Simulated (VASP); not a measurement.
Ba3TaGa3Si2O14: electric field gradients with PBE

Ba3TaGa3Si2O14:

```
CELL_PARAMETERS angstrom
8.59931 0.00000 0.00000
-4.29966 7.44722 0.00000
0.00000 0.00000 5.24341
ATOMIC_POSITIONS crystal
Ba 0.43201 0.00000 0.00000
Ba 0.00000 0.43201 0.00000
Ba 0.56799 0.56799 0.00000
Ta 0.00000 0.00000 0.00000
Ga 0.74563 0.00000 0.50000
Ga 0.00000 0.74563 0.50000
Ga 0.25437 0.25437 0.50000
Si 0.33333 0.66667 0.47789
Si 0.66667 0.33333 0.52211
O 0.33333 0.66667 0.78668
O 0.66667 0.33333 0.21332
O 0.47357 0.29797 0.65164
O 0.70203 0.17560 0.65164
O 0.82440 0.52643 0.65164
O 0.29797 0.47357 0.34836
O 0.17560 0.70203 0.34836
O 0.52643 0.82440 0.34836
O 0.21863 0.10375 0.22605
O 0.89625 0.11488 0.22605
O 0.88512 0.78137 0.22605
O 0.10375 0.21863 0.77395
O 0.11488 0.89625 0.77395
O 0.78137 0.88512 0.77395
```

```yaml
Program: VASP 6.6.1
Task: electric field gradients
Functional: PBE
Potentials_or_basis: VASP PAW PBE potentials, release 64 (Ba_sv, Ta_pv, Ga_d, Si, O)
Cutoff: 520 eV
k_mesh: 3 × 3 × 4
Occupations: fermi-dirac, width 0.02 eV
Spin: no spin polarisation
Dipole_correction: no
Further_INCAR_settings: LREAL = Auto; ALGO = Normal; EDIFF = 1e-08; NBANDS = 103
```

```yaml
Pressure: -0.1 GPa
Largest_force: 0.487 eV/Å
Band_gap_on_the_k_mesh: 3.67 eV (least direct gap 3.76 eV)
Largest_electric_field_gradient_by_atom: Ba +63.1; Ta -88.6; Ga -58.4; Si -25.2; O +44.5, +75.5, +70.9 (each value once) V/Å²
```

Forces on the atoms (eV/Å):
```
Ba  -0.006  0.000  0.000
Ba   0.003 -0.005  0.000
Ba   0.003  0.005  0.000
Ta   0.000  0.000  0.000
Ga   0.010  0.000  0.000
Ga  -0.005  0.009  0.000
Ga  -0.005 -0.009  0.000
Si   0.000  0.000  0.070
Si   0.000  0.000 -0.070
O    0.000  0.000 -0.487
O    0.000  0.000  0.487
O    0.175  0.036 -0.225
O   -0.118  0.134 -0.225
O   -0.057 -0.169 -0.225
O   -0.057  0.169  0.225
O    0.175 -0.036  0.225
O   -0.118 -0.134  0.225
O   -0.312  0.035 -0.006
O    0.126 -0.287 -0.006
O    0.186  0.252 -0.006
O    0.186 -0.252  0.006
O   -0.312 -0.035  0.006
O    0.126  0.287  0.006
```

Stress tensor (GPa, compression positive):
```
 0.11  0.00  0.00
 0.00  0.11  0.00
 0.00  0.00 -0.38
```

Levels at points of the mesh, in eV from the valence-band top:
| k point | band 82 | band 83 | band 84 | band 85 | band 86 | band 87 | band 88 | band 89 | band 90 | band 91 |
| --- | --- | --- | --- | --- | --- | --- | --- | --- | --- | --- |
| (0.00, 0.00, 0.00) | -0.25 | -0.25 | -0.18 | -0.18 | -0.08 | 3.67 | 4.75 | 4.75 | 4.86 | 5.81 |
| (0.00, 0.00, 0.50) | -0.22 | -0.22 | -0.20 | -0.09 | -0.09 | 4.38 | 4.38 | 5.02 | 5.58 | 6.02 |

Electric field gradients, principal values (V/Å²):
| atom | least | middle | greatest (by size) |
| --- | --- | --- | --- |
| 1 Ba | -0.451 | -62.657 | 63.108 |
| 2 Ba | -0.451 | -62.657 | 63.108 |
| 3 Ba | -0.451 | -62.657 | 63.108 |
| 4 Ta | 44.286 | 44.288 | -88.574 |
| 5 Ga | 28.915 | 29.482 | -58.397 |
| 6 Ga | 28.915 | 29.482 | -58.397 |
| 7 Ga | 28.913 | 29.482 | -58.395 |
| 8 Si | 12.597 | 12.598 | -25.194 |
| 9 Si | 12.597 | 12.598 | -25.194 |
| 10 O | -22.264 | -22.266 | 44.530 |
| 11 O | -22.264 | -22.266 | 44.530 |
| 12 O | -23.430 | -52.108 | 75.539 |
| 13 O | -23.430 | -52.109 | 75.540 |
| 14 O | -23.432 | -52.107 | 75.539 |
| 15 O | -23.430 | -52.108 | 75.539 |
| 16 O | -23.430 | -52.109 | 75.540 |
| 17 O | -23.432 | -52.107 | 75.539 |
| 18 O | -33.655 | -37.246 | 70.902 |
| 19 O | -33.653 | -37.247 | 70.901 |
| 20 O | -33.658 | -37.245 | 70.903 |
| 21 O | -33.655 | -37.246 | 70.902 |
| 22 O | -33.653 | -37.247 | 70.901 |
| 23 O | -33.658 | -37.245 | 70.903 |

Run time: 13 min on 1 thread of Intel(R) Xeon(R) Processor (Emerald Rapids), with other jobs on the host, peak memory 0.56 GiB.

Caveat: without QUAD_EFG the Cq values of the log hold for a quadrupole moment of 1 mb, not for the nuclei; spin-orbit coupling is left out, which moves the levels of the heavy elements. A k mesh can miss the band edges.
